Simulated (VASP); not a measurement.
Write the native input for VASP 6.6.1 that does the following.

```yaml
Task: single point
Functional: PBE
Potentials_or_basis: VASP PAW PBE potentials, release 64 (Si, N)
Cutoff: 600 eV
k_mesh: 4 × 4 × 4
Occupations: gaussian, width 0.2 eV
Spin: no spin polarisation
Dipole_correction: no
Further_INCAR_settings: ALGO = Normal; EDIFF = 1e-06; NBANDS = 22
```

The structure of Si2N lies in POSCAR:

```
Si2N
1.0
    2.1645860880     -4.2896203416      0.0000000000
    2.1645860880      4.2896203416      0.0000000000
    0.0000000000      0.0000000000      4.3796591769
Si N
4 2
Direct
    0.4419171055      0.1826380043      0.9375507782
    0.5580828945      0.8173619957      0.4375507782
    0.1826380043      0.4419171055      0.0624492218
    0.8173619957      0.5580828945      0.5624492218
    0.2473042238      0.7526957762      0.7500000000
    0.7526957762      0.2473042238      0.2500000000
```

The cell was generated, and may not be a known phase.

These files were run (other wordings do the same):

INCAR

```
PREC = Accurate ; ENCUT = 600
EDIFF = 1E-6 ; ISMEAR = 0
SIGMA = 0.2 ; LREAL = F
LASPH = T ; NELM = 120
ALGO = Normal ; ISIF = 2
LWAVE = F ; LCHARG = F
GGA = PE ; NBANDS = 22
GGA_COMPAT = F
```

KPOINTS

```
Automatic mesh
0
Gamma
  4 4 4
```

Potentials or basis: VASP PAW PBE potentials, release 64 (Si, N).

Command:

```sh
$ cat potpaw_PBE.64/Si/POTCAR potpaw_PBE.64/N/POTCAR > POTCAR
$ mpirun -np 1 vasp_std > vasp.out
```

It gave:

| Property | Result |
| --- | --- |
| Pressure | 0.0 GPa |
| Largest force | 0.023 eV/Å |
| Band gap on the k mesh | zero (bands 13 and 14 overlap by 1.18 eV) |

Caveat: the k points lie up to 0.41 Å⁻¹ apart, too coarse for converged energies and pressures of a metal.

Wall time 41 s on 1 thread of Intel Xeon 8481C, on a shared host, peak memory 0.23 GiB.
